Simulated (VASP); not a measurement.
# MgS (Fm-3m) in VASP: a series of runs

The runs below take MgS through single point, with PBE.

Everything below comes from runs of VASP 6.6.1. Logs are shortened: lines on timing, memory, paths and dates and some standing lists are left out, and cuts for length are marked.

## (1) The cell of the first run

The structure is cubic, space group Fm-3m (No. 225). Conventional cell: a = 5.190 Å, b = 5.190 Å, c = 5.190 Å, α = 90.00°, β = 90.00°, γ = 90.00°. Mg (site symmetry m-3m) has 6 S at 2.60 Å within 3.4 Å. Within 3.4 Å of S (site symmetry m-3m) lie 6 Mg at 2.60 Å.

## (2) Single point, PBE

INCAR reads:

```
SYSTEM = MgS
PREC = Accurate ; ENCUT = 600
EDIFF = 1E-6 ; ISMEAR = 0
SIGMA = 0.1 ; LREAL = .False.
LASPH = .True. ; NELM = 120
ALGO = Normal ; ISIF = 2
LWAVE = .False. ; LCHARG = .False.
GGA = PE ; NBANDS = 11
GGA_COMPAT = .False.
```

KPOINTS reads:

```
Automatic mesh
0
Gamma
  6 6 6
  0 0 0
```

POSCAR reads:

```
MgS
1.0
    0.0000000000      2.5950000000      2.5950000000
    2.5950000000      0.0000000000      2.5950000000
    2.5950000000      2.5950000000      0.0000000000
Mg S
1 1
Direct
    0.0000000000      0.0000000000      0.0000000000
    0.5000000000      0.5000000000      0.5000000000
```

Potentials or basis: VASP PAW PBE potentials, release 64 (Mg, S).

Command:

```
$ cat potpaw_PBE.64/Mg/POTCAR potpaw_PBE.64/S/POTCAR > POTCAR
$ mpirun -np 1 vasp_std > vasp.out
```

OUTCAR:

```text
SYSTEM = MgS
   PREC = Accurate
   ENCUT = 600
   EDIFF = 1E-6
   ISMEAR = 0
   LREAL = .False.
   LASPH = .True.
   NELM = 120
   ISIF = 2
   GGA = PE

 ion  position               nearest neighbor table
   1  0.000  0.000  0.000-   2 2.60   2 2.60   2 2.60   2 2.60   2 2.60   2 2.60
   2  0.500  0.500  0.500-   1 2.60   1 2.60   1 2.60   1 2.60   1 2.60   1 2.60

  LATTYP: Found a face centered cubic cell.
 ALAT       =     5.1900000000

  Lattice vectors:

 A1 = (   0.0000000000,   2.5950000000,   2.5950000000)
 A2 = (   2.5950000000,   0.0000000000,   2.5950000000)
 A3 = (   2.5950000000,   2.5950000000,   0.0000000000)

Analysis of symmetry for initial positions (statically):
=====================================================================
 Subroutine PRICEL returns:
 Original cell was already a primitive cell.

 Routine SETGRP: Setting up the symmetry group for a
 face centered cubic supercell.

 Subroutine GETGRP returns: Found 48 space group operations
 (whereof 48 operations were pure point group operations)
 out of a pool of 48 trial point group operations.

The static configuration has the point symmetry O_h .

Analysis of symmetry for dynamics (positions and initial velocities):
=====================================================================
 Subroutine PRICEL returns:
 Original cell was already a primitive cell.

 Routine SETGRP: Setting up the symmetry group for a
 face centered cubic supercell.

 Subroutine GETGRP returns: Found 48 space group operations
 (whereof 48 operations were pure point group operations)
 out of a pool of 48 trial point group operations.

The dynamic configuration has the point symmetry O_h .

 Subroutine INISYM returns: Found 48 space group operations
 (whereof 48 operations are pure point group operations),
 and found     1 'primitive' translations

----------------------------------------------------------------------------------------

                                     Primitive cell

  volume of cell :      34.9496

  direct lattice vectors                    reciprocal lattice vectors
     0.000000000  2.595000000  2.595000000    -0.192678227  0.192678227  0.192678227
     2.595000000  0.000000000  2.595000000     0.192678227 -0.192678227  0.192678227
     2.595000000  2.595000000  0.000000000     0.192678227  0.192678227 -0.192678227

  length of vectors
     3.669884194  3.669884194  3.669884194     0.333728479  0.333728479  0.333728479

  position of ions in fractional coordinates (direct lattice)
     0.000000000  0.000000000  0.000000000
     0.500000000  0.500000000  0.500000000

  ion indices of the primitive-cell ions
   primitive index   ion index
                 1           1
                 2           2

----------------------------------------------------------------------------------------

 KPOINTS: Automatic mesh

Automatic generation of k-mesh.
 Grid dimensions read from file:
 generate k-points for:    6    6    6

 Generating k-lattice:

  Cartesian coordinates                     Fractional coordinates (reciprocal lattice)
    -0.032113038  0.032113038  0.032113038     0.166666667  0.000000000  0.000000000
     0.032113038 -0.032113038  0.032113038     0.000000000  0.166666667  0.000000000
     0.032113038  0.032113038 -0.032113038     0.000000000  0.000000000  0.166666667

  Length of vectors
     0.055621413  0.055621413  0.055621413

  Shift w.r.t. Gamma in fractional coordinates (k-lattice)
     0.000000000  0.000000000  0.000000000

 Subroutine IBZKPT returns following result:
 ===========================================

 Found     16 irreducible k-points:

 Following reciprocal coordinates:
            Coordinates               Weight
  0.000000  0.000000  0.000000      1.000000
  0.166667  0.000000  0.000000      8.000000
  0.333333  0.000000  0.000000      8.000000
  0.500000  0.000000  0.000000      4.000000
  0.166667  0.166667  0.000000      6.000000
  0.333333  0.166667  0.000000     24.000000
[... 8 lines left out ...]
 -0.333333  0.333333  0.166667     24.000000
 -0.333333  0.500000  0.166667     12.000000
   k-points           NKPTS =     16   k-points in BZ     NKDIM =     16   number of bands    NBANDS=     11
   number of dos      NEDOS =    301   number of ions     NIONS =      2
   total plane-waves  NPLWV =  27000
   dimension x,y,z NGX =    30 NGY =   30 NGZ =   30
   dimension x,y,z NGXF=    60 NGYF=   60 NGZF=   60
   ions per type =               1   1
   NGX,Y,Z   is equivalent  to a cutoff of  13.59, 13.59, 13.59 a.u.
   NGXF,Y,Z  is equivalent  to a cutoff of  27.18, 27.18, 27.18 a.u.
 SYSTEM =  MgS
   PREC   = accura    normal or accurate (medium, high low for compatibility)
   ISTART =      0    job   : 0-new  1-cont  2-samecut
   ICHARG =      2    charge: 1-file 2-atom 10-const
   ISPIN  =      1    spin polarized calculation?
   LNONCOLLINEAR =      F non collinear calculations
   LSORBIT =      F    spin-orbit coupling
   LASPH  =      T    aspherical Exc in radial PAW
   ENCUT  =  600.0 eV  44.10 Ry    6.64 a.u.   7.33  7.33  7.33*2*pi/ulx,y,z
   NELM   =    120;   NELMIN=  2; NELMDL= -5     # of ELM steps
   EDIFF  = 0.1E-05   stopping-criterion for ELM
   LREAL  =      F    real-space projection
   EDIFFG = 0.1E-04   stopping-criterion for IOM
   NSW    =      0    number of steps for IOM
   IBRION =     -1    ionic relax: 0-MD 1-quasi-New 2-CG
   NFREE  =      0    steps in history (QN), initial steepest desc. (CG)
   ISIF   =      2    stress and relaxation
   ISYM   =      2    0-nonsym 1-usesym 2-fastsym
   POTIM  = 0.5000    time-step for ionic-motion
   TEBEG  =    0.0;   TEEND  =   0.0 temperature during run
   PSTRESS=    0.0 pullay stress
   NELECT =       8.0000    total number of electrons
   NUPDOWN=      -1.0000    fix difference up-down
   EMIN   =  10.00;   EMAX   =-10.00  energy-range for DOS
   EFERMI =   0.00;   METHOD = LEGACY
   ISMEAR =     0;   SIGMA  =   0.10  broadening in eV -4-tet -1-fermi 0-gaus
   EFERMI_NEDOS =   21; number of points for ismear=-14 and -15
   IALGO  =     38    algorithm
   IMIX   =      4    mixing-type and parameters
     AMIX     =   0.40;   BMIX     =  1.00
     AMIX_MAG =   1.60;   BMIX_MAG =  1.00
  volume/ion in A,a.u.               =      17.47       117.93
  Fermi-wavevector in a.u.,A,eV,Ry     =   1.001438  1.892444 13.644989  1.002878
  Thomas-Fermi vector in A             =   2.133860
   LORBIT       =      0    0 simple, 1 ext, 2 COOP (PROOUT), +10 PAW based schemes
   GGA     = PE    functional components
   LHFCALC =     F    Hartree Fock is set to
   AEXX    =    0.0000 exact exchange contribution
   IVDW    =     0    specifies the selected vdW correction
   LEPSILON=     F    determine dielectric tensor
   LRPA    =     F    only Hartree local field effects (RPA)
 non-spin polarized calculation
 Gauss-broadening in eV      SIGMA  =   0.10
  energy-cutoff  :      600.00
  volume of cell :       34.95
 maximum number of plane-waves:      1211
 NGX is ok and might be reduce to    30

 number of electron       7.9999999 magnetization

 Free energy of the ion-electron system (eV)
  ---------------------------------------------------
  ext. energy  EPLUGINS =         0.00000000
  ---------------------------------------------------
  free energy    TOTEN  =        -8.49752698 eV

  energy without entropy =       -8.49752698  energy(sigma->0) =       -8.49752698

 E-fermi :   4.2841     XC(G=0):  -9.7193

 val. band max:        3.7960967877   @ k =   0.0000   0.0000   0.0000
 cond. band min:       6.5861686926   @ k =   0.5000   0.5000   0.0000
 fundamental gap:      2.7900719049
 Fermi energy:         4.2841450578

 k-point     1 :       0.0000    0.0000    0.0000
  band No.  band energies     occupation
      1      -8.9145      2.00000
      2       3.7961      2.00000
      3       3.7961      2.00000
      4       3.7961      2.00000
      5       7.5665      0.00000
      6      11.7441      0.00000
      7      11.7441      0.00000
      8      11.7441      0.00000
      9      14.1526      0.00000
     10      14.1526      0.00000
     11      16.3513      0.00000

 k-point     2 :       0.1667    0.0000    0.0000
  band No.  band energies     occupation
      1      -8.6476      2.00000
      2       2.1587      2.00000
      3       3.6247      2.00000
      4       3.6247      2.00000
      5       8.6545      0.00000
      6      11.4647      0.00000
      7      12.0128      0.00000
      8      12.0128      0.00000
      9      13.4569      0.00000
     10      13.4569      0.00000
     11      16.2860      0.00000

 k-point     3 :       0.3333    0.0000    0.0000
  band No.  band energies     occupation
      1      -8.0022      2.00000
      2      -0.0730      2.00000
      3       3.3284      2.00000
      4       3.3284      2.00000
      5       8.5955      0.00000
      6      11.1433      0.00000
      7      11.1433      0.00000
      8      13.2117      0.00000
      9      15.3288      0.00000
     10      15.3288      0.00000
     11      15.3953      0.00000

 k-point     4 :       0.5000    0.0000    0.0000
  band No.  band energies     occupation
      1      -7.5892      2.00000
      2      -1.0742      2.00000
      3       3.1980      2.00000
      4       3.1980      2.00000
      5       8.3544      0.00000
      6      10.7111      0.00000
      7      10.7111      0.00000
      8      13.9934      0.00000
      9      15.9928      0.00000
     10      18.2121      0.00000
     11      18.2121      0.00000
[... 127 lines left out ...]
 k-point    14 :       0.5000    0.3333    0.1667
  band No.  band energies     occupation
      1      -7.5623      2.00000
      2       0.0812      2.00000
      3       1.5814      2.00000
      4       2.5497      2.00000
      5       9.1072      0.00000
      6      10.4165      0.00000
      7      11.1387      0.00000
      8      13.6785      0.00000
      9      15.3801      0.00000
     10      18.6823      0.00000
     11      19.1697      0.00000

 k-point    15 :      -0.3333    0.3333    0.1667
  band No.  band energies     occupation
      1      -7.2817      2.00000
      2      -0.1622      2.00000
      3       1.0563      2.00000
      4       2.1940      2.00000
      5       9.1429      0.00000
      6      10.5314      0.00000
      7      12.5075      0.00000
      8      12.7480      0.00000
      9      16.0707      0.00000
     10      17.7667      0.00000
     11      19.5515      0.00000

 k-point    16 :      -0.3333    0.5000    0.1667
  band No.  band energies     occupation
      1      -7.1776      2.00000
      2       0.0088      2.00000
      3       1.1898      2.00000
      4       1.5630      2.00000
      5       8.2283      0.00000
      6      10.0136      0.00000
      7      12.9899      0.00000
      8      13.6304      0.00000
      9      17.6767      0.00000
     10      18.9012      0.00000
     11      19.3249      0.00000

------------------------ aborting loop because EDIFF is reached ----------------------------------------

  FORCE on cell =-STRESS in cart. coord.  units (eV):
  Direction    XX          YY          ZZ          XY          YZ          ZX
  --------------------------------------------------------------------------------------
  -------------------------------------------------------------------------------------
  Total        0.3317692      0.3317692      0.3317692      0.0000000      0.0000000     -0.0000000
  in kB       15.2091375     15.2091375     15.2091375      0.0000000      0.0000000     -0.0000000
  external PRESSURE =      15.2091375 kB  Pullay stress =       0.0000000 kB

 VOLUME and BASIS-vectors are now :
 -----------------------------------------------------------------------------
  energy-cutoff  :      600.00
  volume of cell :       34.95
      direct lattice vectors                 reciprocal lattice vectors
     0.000000000  2.595000000  2.595000000    -0.192678227  0.192678227  0.192678227
     2.595000000  0.000000000  2.595000000     0.192678227 -0.192678227  0.192678227
     2.595000000  2.595000000  0.000000000     0.192678227  0.192678227 -0.192678227

 POSITION                                       TOTAL-FORCE (eV/Angst)
 -----------------------------------------------------------------------------------
      0.00000      0.00000      0.00000         0.000000      0.000000     -0.000000
      2.59500      2.59500      2.59500        -0.000000     -0.000000      0.000000
 -----------------------------------------------------------------------------------
    total drift:                               -0.000000     -0.000000      0.000000

  FREE ENERGIE OF THE ION-ELECTRON SYSTEM (eV)
  ---------------------------------------------------
  free  energy   TOTEN  =        -8.4975269777 eV

  energy  without entropy=       -8.4975269777  energy(sigma->0) =       -8.49752698
```

It took 8.3 s on 1 thread of Intel Xeon 8481C, shared host; peak memory 0.16 GiB.

What came out:

```
Free energy            : -8.4975 eV
Pressure               : 1.5 GPa
Band gap on the k mesh : 2.79 eV (least direct gap 3.77 eV)
```

Levels at points of the mesh, in eV from the valence-band top:
```
           k point  band 1  band 2  band 3  band 4  band 5  band 6  band 7  band 8  band 9
(0.00, 0.00, 0.00)  -12.71    0.00    0.00    0.00    3.77    7.95    7.95    7.95   10.36
(0.50, 0.00, 0.00)  -11.39   -4.87   -0.60   -0.60    4.56    6.92    6.92   10.20   12.20
(0.50, 0.50, 0.00)  -11.01   -4.23   -1.70   -1.70    2.79    4.37   12.08   12.84   13.45
```

A k mesh can miss the band edges.

(Part 1 of 2 ends here.)
